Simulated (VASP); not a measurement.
Crystal: BP.

```xyz
2
Lattice="0.0000 2.2683 2.2683 2.2683 0.0000 2.2683 2.2683 2.2683 0.0000" Properties=species:S:1:pos:R:3 pbc="T T T"
B     0.0000    0.0000    0.0000
P     1.1342    1.1342    1.1342
```

Base run:

| Property | Result |
| --- | --- |
| Program | VASP 6.6.1 |
| Functional | HSE06 |
| Potentials or basis | VASP PAW PBE potentials, release 64 (B, P) |
| Cutoff | 420 eV |
| k mesh | 6 × 6 × 6 |
| Occupations | gaussian, width 0.01 eV |
| Spin | no spin polarisation |

Its results: band gap on the k mesh 2.06 eV (least direct gap 4.34 eV); pressure -1.8 GPa.

Question: The run is repeated on the same cell with these changes: functional from HSE06 to r2SCAN; cutoff from 420 eV to 550 eV. What comes out?

Answer: Band gap on the k mesh 1.54 eV (least direct gap 3.64 eV); pressure -0.4 GPa.

Caveats: the PAW data sets were made with another functional, which shifts forces and pressure a little.

A k mesh can miss the band edges.

Wall time of the runs with 2 atoms in the input: r2SCAN single point, 19 s; HSE06 single point, 3.7 min. They ran on one MPI rank of Intel Xeon Platinum 8488C (Sapphire Rapids). The times give a sense of scale, and aren't a controlled comparison. The hosts were shared, so the times are rough.
